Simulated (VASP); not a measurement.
# YAlSe3 (P4/mmm) in VASP: further runs

Runs on YAlSe3. Level: PBE. Tasks: relaxation of cell and atoms, single point.

All numbers are computed with VASP 6.6.1; they aren't measurements. Logs are shortened: lines on timing, memory, paths and dates and some standing lists are left out, and cuts for length are marked.

## (1) The cell of the first run

The structure is tetragonal, space group P4/mmm (No. 123). The conventional cell has a = 4.590 Å, b = 4.590 Å, c = 6.986 Å, α = 90.00°, β = 90.00°, γ = 90.00°. Y (site symmetry 4/mmm) has 2 Se at 1.93 Å within 2.6 Å. Al (site symmetry 4/mmm) has 2 Se at 1.56 Å within 2.1 Å. Se (site symmetry 4mm) has 1 Al at 1.56 Å and 1 Y at 1.93 Å within 2.1 Å. Within 4.3 Å of Se (site symmetry 4/mmm) lie 4 Al at 3.25 Å and 8 Se at 3.60 Å.

The cell was generated, and may not be a known phase.

## (2) Relaxation of cell and atoms, PBE

File INCAR:

```
SYSTEM = YAlSe3
PREC = Accurate
ENCUT = 500
EDIFF = 1E-7
ISMEAR = 0
SIGMA = 0.1
LREAL = .FALSE.
LASPH = .TRUE.
NELM = 120
ALGO = Normal
ISIF = 3
LWAVE = .FALSE.
LCHARG = .FALSE.
GGA = PE
IBRION = 2
NSW = 90
EDIFFG = -0.04
GGA_COMPAT = .FALSE.
NELMIN = 4
```

File KPOINTS:

```
regular mesh
0
G
  4 4 4
  0 0 0
```

File POSCAR:

```
YAlSe3
1.0
    4.5904483400      0.0000000000      0.0000000000
    0.0000000000      4.5904483400      0.0000000000
    0.0000000000      0.0000000000      6.9861803400
Y Al Se
1 1 3
Direct
    0.5000000000      0.5000000000      0.0000000000
    0.5000000000      0.5000000000      0.5000000000
    0.5000000000      0.5000000000      0.2765232900
    0.5000000000      0.5000000000      0.7234767100
    0.0000000000      0.0000000000      0.5000000000
```

Potentials or basis: VASP PAW PBE potentials, release 64 (Y_sv, Al, Se).

Command:

```sh
> cat potpaw_PBE.64/Y_sv/POTCAR potpaw_PBE.64/Al/POTCAR potpaw_PBE.64/Se/POTCAR > POTCAR
> mpirun -np 1 vasp_std > vasp.out
```

OUTCAR:

```text
SYSTEM = YAlSe3
   PREC = Accurate
   ENCUT = 500
   EDIFF = 1E-7
   ISMEAR = 0
   LREAL = .FALSE.
   LASPH = .TRUE.
   NELM = 120
   ISIF = 3
   GGA = PE
   IBRION = 2
   NSW = 90
   EDIFFG = -0.04
   NELMIN = 4

 ion  position               nearest neighbor table
   1  0.500  0.500  0.000-   3 1.93   4 1.93   2 3.49   2 3.49
   2  0.500  0.500  0.500-   3 1.56   4 1.56   1 3.49   1 3.49
   3  0.500  0.500  0.277-   2 1.56   1 1.93
   4  0.500  0.500  0.723-   2 1.56   1 1.93
   5  0.000  0.000  0.500-

  LATTYP: Found a simple tetragonal cell.
 ALAT       =     4.5904483400
 C/A-ratio  =     1.5218949921

  Lattice vectors:

 A1 = (   4.5904483400,   0.0000000000,   0.0000000000)
 A2 = (   0.0000000000,   4.5904483400,   0.0000000000)
 A3 = (   0.0000000000,   0.0000000000,   6.9861803400)

Analysis of symmetry for initial positions (statically):
=====================================================================
 Subroutine PRICEL returns:
 Original cell was already a primitive cell.

 Routine SETGRP: Setting up the symmetry group for a
 simple tetragonal supercell.

 Subroutine GETGRP returns: Found 16 space group operations
 (whereof 16 operations were pure point group operations)
 out of a pool of 16 trial point group operations.

The static configuration has the point symmetry D_4h.

Analysis of symmetry for dynamics (positions and initial velocities):
=====================================================================
 Subroutine PRICEL returns:
 Original cell was already a primitive cell.

 Routine SETGRP: Setting up the symmetry group for a
 simple tetragonal supercell.

 Subroutine GETGRP returns: Found 16 space group operations
 (whereof 16 operations were pure point group operations)
 out of a pool of 16 trial point group operations.

The dynamic configuration has the point symmetry D_4h.

 Subroutine INISYM returns: Found 16 space group operations
 (whereof 16 operations are pure point group operations),
 and found     1 'primitive' translations

----------------------------------------------------------------------------------------

                                     Primitive cell

  volume of cell :     147.2143

  direct lattice vectors                    reciprocal lattice vectors
     4.590448340  0.000000000  0.000000000     0.217843645  0.000000000  0.000000000
     0.000000000  4.590448340  0.000000000     0.000000000  0.217843645  0.000000000
     0.000000000  0.000000000  6.986180340     0.000000000  0.000000000  0.143139735

  length of vectors
     4.590448340  4.590448340  6.986180340     0.217843645  0.217843645  0.143139735

  position of ions in fractional coordinates (direct lattice)
     0.500000000  0.500000000  0.000000000
     0.500000000  0.500000000  0.500000000
     0.500000000  0.500000000  0.276523290
     0.500000000  0.500000000  0.723476710
     0.000000000  0.000000000  0.500000000

  ion indices of the primitive-cell ions
   primitive index   ion index
                 1           1
                 2           2
                 3           3
                 4           4
                 5           5

----------------------------------------------------------------------------------------

 KPOINTS: regular mesh

Automatic generation of k-mesh.
 Grid dimensions read from file:
 generate k-points for:    4    4    4

 Generating k-lattice:

  Cartesian coordinates                     Fractional coordinates (reciprocal lattice)
     0.054460911  0.000000000  0.000000000     0.250000000  0.000000000  0.000000000
     0.000000000  0.054460911  0.000000000     0.000000000  0.250000000  0.000000000
     0.000000000  0.000000000  0.035784934     0.000000000  0.000000000  0.250000000

  Length of vectors
     0.054460911  0.054460911  0.035784934

  Shift w.r.t. Gamma in fractional coordinates (k-lattice)
     0.000000000  0.000000000  0.000000000

 Subroutine IBZKPT returns following result:
 ===========================================

 Found     18 irreducible k-points:

 Following reciprocal coordinates:
            Coordinates               Weight
  0.000000  0.000000  0.000000      1.000000
  0.250000  0.000000  0.000000      4.000000
  0.500000  0.000000  0.000000      2.000000
  0.250000  0.250000  0.000000      4.000000
  0.500000  0.250000  0.000000      4.000000
  0.500000  0.500000  0.000000      1.000000
[... 10 lines left out ...]
  0.500000  0.250000  0.500000      4.000000
  0.500000  0.500000  0.500000      1.000000
   k-points           NKPTS =     18   k-points in BZ     NKDIM =     18   number of bands    NBANDS=     20
   number of dos      NEDOS =    301   number of ions     NIONS =      5
   total plane-waves  NPLWV =  69984
   dimension x,y,z NGX =    36 NGY =   36 NGZ =   54
   dimension x,y,z NGXF=    72 NGYF=   72 NGZF=  108
   ions per type =               1   1   3
   NGX,Y,Z   is equivalent  to a cutoff of  13.04, 13.04, 12.85 a.u.
[... 31 lines left out ...]
     AMIX_MAG =   1.60;   BMIX_MAG =  1.00
  volume/ion in A,a.u.               =      29.44       198.69
  Fermi-wavevector in a.u.,A,eV,Ry     =   0.984332  1.860117 13.182807  0.968909
  Thomas-Fermi vector in A             =   2.115557
   LORBIT       =      0    0 simple, 1 ext, 2 COOP (PROOUT), +10 PAW based schemes
   GGA     = PE    functional components
   LHFCALC =     F    Hartree Fock is set to
   AEXX    =    0.0000 exact exchange contribution
   IVDW    =     0    specifies the selected vdW correction
   LEPSILON=     F    determine dielectric tensor
   LRPA    =     F    only Hartree local field effects (RPA)
 conjugate gradient relaxation of ions
 non-spin polarized calculation
 Gauss-broadening in eV      SIGMA  =   0.10
  energy-cutoff  :      500.00
  volume of cell :      147.21
 maximum number of plane-waves:      3757
 NGX is ok and might be reduce to    36

--------------------------------------- Ionic step        1  -------------------------------------------

 number of electron      32.0000003 magnetization

 Free energy of the ion-electron system (eV)
  ---------------------------------------------------
  ext. energy  EPLUGINS =         0.00000000
  ---------------------------------------------------
  free energy    TOTEN  =        10.56130979 eV

  energy without entropy =       10.57910152  energy(sigma->0) =       10.57020565

------------------------ aborting loop because EDIFF is reached ----------------------------------------

  FORCE on cell =-STRESS in cart. coord.  units (eV):
  Direction    XX          YY          ZZ          XY          YZ          ZX
  --------------------------------------------------------------------------------------
  -------------------------------------------------------------------------------------
  Total       -2.6898314     -2.6898314    225.8667324      0.0000000     -0.0000000     -0.0000000
  in kB      -29.2742404    -29.2742404   2458.1753001      0.0000000     -0.0000000     -0.0000000
  external PRESSURE =     799.8756064 kB  Pullay stress =       0.0000000 kB
[... 98 lines left out ...]
  FREE ENERGIE OF THE ION-ELECTRON SYSTEM (eV)
  ---------------------------------------------------
  free  energy   TOTEN  =       -14.8625834503 eV

  energy  without entropy=      -14.8295923759  energy(sigma->0) =      -14.84608791

 E-fermi :  -0.9494     XC(G=0):  -6.3206

 val. band max:       -0.9773915553   @ k =   0.0000   0.0000   0.0000
 cond. band min:      -0.9427061910   @ k =   0.5000   0.5000   0.2500
 fundamental gap:      0.0346853642
 Fermi energy:        -0.9494018779

 k-point     1 :       0.0000    0.0000    0.0000
  band No.  band energies     occupation
      1     -44.7368      2.00000
      2     -24.7298      2.00000
      3     -24.7298      2.00000
      4     -24.0405      2.00000
      5     -13.9142      2.00000
      6     -12.4431      2.00000
[... 403 lines left out ...]
     19       1.4093      0.00000
     20       1.7907      0.00000

 E-fermi :   5.4385     XC(G=0): -10.0018

 val. band max:        5.4381213707   @ k =   0.2500   0.0000   0.0000
 cond. band min:       5.4749671384   @ k =   0.2500   0.0000   0.2500
 fundamental gap:      0.0368457678
 Fermi energy:         5.4384637311

 k-point     1 :       0.0000    0.0000    0.0000
  band No.  band energies     occupation
      1     -36.9322      2.00000
      2     -17.4084      2.00000
      3     -16.5895      2.00000
      4     -16.5895      2.00000
      5     -11.5713      2.00000
      6      -8.5029      2.00000
[... 403 lines left out ...]
     19       7.3963      0.00000
     20       7.3963      0.00000

 E-fermi :   4.6419     XC(G=0):  -9.6588

 val. band max:        4.6376169356   @ k =   0.2500   0.2500   0.0000
 cond. band min:       4.6431166086   @ k =   0.5000   0.2500   0.0000
 fundamental gap:      0.0054996730
 Fermi energy:         4.6418909860

 k-point     1 :       0.0000    0.0000    0.0000
  band No.  band energies     occupation
      1     -37.9548      2.00000
      2     -18.2146      2.00000
      3     -17.6923      2.00000
      4     -17.6923      2.00000
      5     -11.6537      2.00000
      6      -8.8982      2.00000
[... 403 lines left out ...]
     19       6.5704      0.00000
     20       6.5704      0.00000

[... ionic steps 4 to 51 ...]

--------------------------------------- Ionic step       52  -------------------------------------------

 number of electron      31.9999998 magnetization

------------------------ aborting loop because EDIFF is reached ----------------------------------------
[... 73 lines left out ...]
--------------------------------------- Ionic step       54  -------------------------------------------

 number of electron      31.9999998 magnetization

 Free energy of the ion-electron system (eV)
  ---------------------------------------------------
  ext. energy  EPLUGINS =         0.00000000
  ---------------------------------------------------
  free energy    TOTEN  =       -22.08559784 eV

  energy without entropy =      -22.06132054  energy(sigma->0) =      -22.07345919

 E-fermi :   2.6593     XC(G=0):  -8.8834

 val. band max:        2.6461475582   @ k =   0.5000   0.0000   0.0000
 cond. band min:       2.6676492112   @ k =   0.2500   0.0000   0.5000
 fundamental gap:      0.0215016530
 Fermi energy:         2.6593081564

 k-point     1 :       0.0000    0.0000    0.0000
  band No.  band energies     occupation
      1     -40.2753      2.00000
      2     -20.2602      2.00000
      3     -20.2410      2.00000
      4     -20.2410      2.00000
      5     -11.1655      2.00000
      6      -9.6777      2.00000
[... 435 lines left out ...]
  FREE ENERGIE OF THE ION-ELECTRON SYSTEM (eV)
  ---------------------------------------------------
  free  energy   TOTEN  =       -22.0855978389 eV

  energy  without entropy=      -22.0613205390  energy(sigma->0) =      -22.07345919

 reached required accuracy - stopping structural energy minimisation
```

It took 32 min on 1 thread of Intel Xeon Platinum 8559C (Emerald Rapids), shared host; peak memory 0.36 GiB.

Results:

| Quantity | Value |
| --- | --- |
| Free energy | -22.0856 eV |
| Relaxed volume | 27.76 Å³/atom |
| Relaxed cell | a = 3.704 Å, b = 3.704 Å, c = 10.119 Å, α = 90.00°, β = 90.00°, γ = 90.00° |
| Space group after relaxing (to 0.1 Å) | P4/mmm (No. 123) |
| Pressure after relaxing | -0.1 GPa |
| Largest force after relaxing | 0.026 eV/Å |
| Band gap on the k mesh | zero (bands 16 and 17 overlap by 0.51 eV) |

Forces on the atoms (eV/Å):
```
Y    0.000  0.000  0.000
Al   0.000  0.000  0.000
Se   0.000  0.000 -0.026
Se   0.000  0.000  0.026
Se   0.000  0.000  0.000
```

Final structure:
```yaml
crystal:
  lattice:
    - [3.70386, 0.00000, 0.00000]
    - [0.00000, 3.70386, 0.00000]
    - [0.00000, 0.00000, 10.11938]
  atoms:
    - { symbol: Y, position: [0.50000, 0.50000, 0.00000] }
    - { symbol: Al, position: [0.50000, 0.50000, 0.50000] }
    - { symbol: Se, position: [0.50000, 0.50000, 0.25661] }
    - { symbol: Se, position: [0.50000, 0.50000, 0.74339] }
    - { symbol: Se, position: [0.00000, 0.00000, 0.50000] }
```

Caveat: a cell axis changed by over 15 % at a fixed basis, so the end point is rough.

## (3) Single point, PBE

This run uses another cell than the first one, of 27.71 Å³/atom.

File INCAR:

```
  PREC = Accurate
  ENCUT = 500
  EDIFF = 1E-6
  ISMEAR = 0
  SIGMA = 0.1
  LREAL = False
  LASPH = True
  NELM = 120
  ALGO = Normal
  ISIF = 2
  LWAVE = False
  LCHARG = True
  GGA = PE
  LELF = True
  LVHAR = True
  NBANDS = 24
  GGA_COMPAT = False
```

File KPOINTS:

```
regular mesh
0
Gamma
  4 4 4
```

File POSCAR:

```
YAlSe3
1.0
    3.6988948851      0.0000000000      0.0000000000
    0.0000000000      3.6988948851      0.0000000000
    0.0000000000      0.0000000000     10.1273577915
Y Al Se
1 1 3
Direct
    0.5000000000      0.5000000000      0.0000000000
    0.5000000000      0.5000000000      0.5000000000
    0.5000000000      0.5000000000      0.2563852149
    0.5000000000      0.5000000000      0.7436147851
    0.0000000000      0.0000000000      0.5000000000
```

Potentials or basis: VASP PAW PBE potentials, release 64 (Y_sv, Al, Se).

Command:

```sh
> cat potpaw_PBE.64/Y_sv/POTCAR potpaw_PBE.64/Al/POTCAR potpaw_PBE.64/Se/POTCAR > POTCAR
> mpirun -np 1 vasp_std > vasp.out
```

Wall time 1.7 min (1 thread of Oxide Virtual Turin-like, shared host); peak memory 0.24 GiB.

It converged, with:

```
Free energy            : -22.0965 eV
Pressure               : 0.0 GPa
Largest force          : 0.010 eV/Å
Band gap on the k mesh : zero (bands 16 and 17 overlap by 0.52 eV)
```

Forces in eV/Å, atoms in the order of the input:
```
Y    0.000  0.000  0.000
Al   0.000  0.000  0.000
Se   0.000  0.000 -0.010
Se   0.000  0.000  0.010
Se   0.000  0.000  0.000
```

Levels at points of the mesh, in eV from the Fermi level:
```csv
k point,band 13,band 14,band 15,band 16,band 17,band 18,band 19,band 20
"(0.00, 0.00, 0.00)",-0.50,-0.50,-0.35,0.30,0.30,0.33,0.74,3.72
"(0.50, 0.00, 0.00)",-1.32,-0.85,-0.16,-0.02,0.00,1.70,2.48,2.57
"(0.50, 0.50, 0.00)",-2.38,-1.68,-1.68,-0.99,-0.23,0.35,2.04,2.04
"(0.00, 0.00, 0.50)",-0.54,-0.16,-0.16,-0.11,-0.11,0.33,1.49,3.74
"(0.50, 0.00, 0.50)",-1.32,-0.57,-0.30,-0.04,0.21,1.63,2.18,2.57
"(0.50, 0.50, 0.50)",-2.33,-2.06,-2.06,-1.01,-0.19,1.55,2.54,2.54
```

Caveat: the k points lie up to 0.42 Å⁻¹ apart, too coarse for converged energies and pressures of a metal.

## (4) Single point, PBE

File INCAR:

```
SYSTEM = YAlSe3
  PREC = Accurate
  ENCUT = 500
  EDIFF = 1E-6
  ISMEAR = 0
  SIGMA = 0.1
  LREAL = .FALSE.
  LASPH = .TRUE.
  NELM = 120
  ALGO = Normal
  ISIF = 2
  LWAVE = .FALSE.
  LCHARG = .TRUE.
  GGA = PE
  LELF = .TRUE.
  LVHAR = .TRUE.
  NBANDS = 24
  GGA_COMPAT = .FALSE.
```

File KPOINTS:

```
Automatic mesh
0
G
  4 4 4
  0 0 0
```

File POSCAR:

```
YAlSe3
1.0
    4.5904483400      0.0000000000      0.0000000000
    0.0000000000      4.5904483400      0.0000000000
    0.0000000000      0.0000000000      6.9861803400
Y Al Se
1 1 3
Direct
    0.5000000000      0.5000000000      0.0000000000
    0.5000000000      0.5000000000      0.5000000000
    0.5000000000      0.5000000000      0.2765232900
    0.5000000000      0.5000000000      0.7234767100
    0.0000000000      0.0000000000      0.5000000000
```

Command:

```sh
> cat potpaw_PBE.64/Y_sv/POTCAR potpaw_PBE.64/Al/POTCAR potpaw_PBE.64/Se/POTCAR > POTCAR
> mpirun -np 1 vasp_std > vasp.out
```

Wall time 2.2 min (1 thread of Oxide Virtual Turin-like, shared host); peak memory 0.25 GiB.

It converged, with:

```
Free energy            : 10.5613 eV
Pressure               : 80.0 GPa
Largest force          : 20.706 eV/Å
Band gap on the k mesh : zero (bands 16 and 17 overlap by 0.53 eV)
```

Forces in eV/Å, atoms in the order of the input:
```
Y     0.000   0.000   0.000
Al    0.000   0.000   0.000
Se    0.000   0.000 -20.706
Se    0.000   0.000  20.706
Se    0.000   0.000   0.000
```

Stress tensor (GPa, compression positive):
```
 -2.92   0.00   0.00
  0.00  -2.92   0.00
  0.00   0.00 245.82
```

Levels at points of the mesh, in eV from the Fermi level:
| k point | band 14 | band 15 | band 16 | band 17 | band 18 | band 19 |
| --- | --- | --- | --- | --- | --- | --- |
| (0.00, 0.00, 0.00) | -0.88 | 0.11 | 0.11 | 0.20 | 0.65 | 2.42 |
| (0.50, 0.00, 0.00) | -0.77 | -0.31 | -0.04 | 0.22 | 1.50 | 1.94 |
| (0.50, 0.50, 0.00) | -0.13 | -0.13 | 0.35 | 0.66 | 2.35 | 2.75 |
| (0.00, 0.00, 0.50) | -1.83 | -0.72 | -0.72 | 0.15 | 0.73 | 2.15 |
| (0.50, 0.00, 0.50) | -0.95 | -0.75 | -0.17 | -0.01 | 0.63 | 0.99 |
| (0.50, 0.50, 0.50) | -1.38 | -1.38 | -0.99 | 1.30 | 2.56 | 2.56 |

Caveat: atoms lie so close that the PAW spheres overlap strongly, which falsifies energies and pressures; the stress differs along the axes, from -3 to 246 GPa; forces of over 1 eV/Å act on the atoms, so gaps and moduli don't describe the material at rest.

## (5) Single point, PBE

This run uses another cell than the first one, of 28.02 Å³/atom.

File INCAR:

```
  PREC = Accurate
  ENCUT = 500
  EDIFF = 1E-6
  ISMEAR = 0
  SIGMA = 0.1
  LREAL = F
  LASPH = T
  NELM = 120
  ALGO = Normal
  ISIF = 2
  LWAVE = F
  LCHARG = F
  GGA = PE
  NBANDS = 24
  GGA_COMPAT = F
```

File KPOINTS:

```
Automatic mesh
0
Gamma
  6 6 2
```

File POSCAR:

```
YAlSe3
1.0
    3.7317021257      0.0000000000      0.0000000000
    0.0000000000      3.7317021257      0.0000000000
    0.0000000000      0.0000000000     10.0618706904
Y Al Se
1 1 3
Direct
    0.5000000000      0.5000000000      0.0000000000
    0.5000000000      0.5000000000      0.5000000000
    0.5000000000      0.5000000000      0.2566703302
    0.5000000000      0.5000000000      0.7433296698
    0.0000000000      0.0000000000      0.5000000000
```

Command:

```sh
> cat potpaw_PBE.64/Y_sv/POTCAR potpaw_PBE.64/Al/POTCAR potpaw_PBE.64/Se/POTCAR > POTCAR
> mpirun -np 1 vasp_std > vasp.out
```

Wall time 1.8 min (1 thread of Oxide Virtual Turin-like, shared host); peak memory 0.25 GiB.

The run converged. Its results:

```
Free energy            : -22.1307 eV
Pressure               : 0.0 GPa
Largest force          : 0.023 eV/Å
Band gap on the k mesh : zero (bands 16 and 17 overlap by 0.51 eV)
```

Forces in eV/Å, atoms in the order of the input:
```
Y    0.000  0.000  0.000
Al   0.000  0.000  0.000
Se   0.000  0.000 -0.023
Se   0.000  0.000  0.023
Se   0.000  0.000  0.000
```

Levels at points of the mesh, in eV from the Fermi level:
```tsv
k point	band 14	band 15	band 16	band 17	band 18	band 19
(0.00, 0.00, 0.00)	-0.49	-0.37	0.33	0.35	0.35	0.79
(0.50, 0.00, 0.00)	-0.80	-0.16	-0.03	0.00	1.68	2.51
(0.50, 0.50, 0.00)	-1.55	-1.55	-1.01	-0.19	0.47	2.08
(0.00, 0.00, 0.50)	-0.12	-0.12	-0.08	-0.08	0.33	1.58
(0.50, 0.00, 0.50)	-0.52	-0.32	-0.05	0.23	1.66	2.19
(0.50, 0.50, 0.50)	-1.95	-1.95	-1.03	-0.15	1.69	2.62
```

## (6) The runs side by side

```csv
task,cell,k mesh,gap on the mesh (eV),pressure (GPa),largest force (eV/Å)
relaxation of cell and atoms,"relaxed from a = 4.590, b = 4.590, c = 6.986 Å, 5 atoms, atomic positions A",4 × 4 × 4,none,-0.1,0.03
single point,"a = 3.699, b = 3.699, c = 10.127 Å, 5 atoms, atomic positions B",4 × 4 × 4,none,0.0,0.01
single point,"a = 4.590, b = 4.590, c = 6.986 Å, 5 atoms, atomic positions A",4 × 4 × 4,none,80.0,20.71
single point,"a = 3.732, b = 3.732, c = 10.062 Å, 5 atoms, atomic positions C",6 × 6 × 2,none,0.0,0.02
```

Alike in all rows: level PBE; potentials or basis VASP PAW PBE potentials, release 64 (Y_sv, Al, Se); no spin polarisation; cutoff (eV) 500; smearing gaussian 0.1 eV.

Caveats: some runs use coarse meshes; a cell axis changed by over 15 % at a fixed basis, so the end point is rough (at least some runs); atoms lie so close that the PAW spheres overlap strongly, which falsifies energies and pressures (at least some runs); the stress differs along the axes, from -3 to 246 GPa (at least some runs); forces of over 1 eV/Å act on the atoms, so gaps and moduli don't describe the material at rest (at least some runs).

Absolute energies hang on the potentials; compare differences alone.

The gap in the log of VASP goes by the Fermi energy; the results here count the filled bands.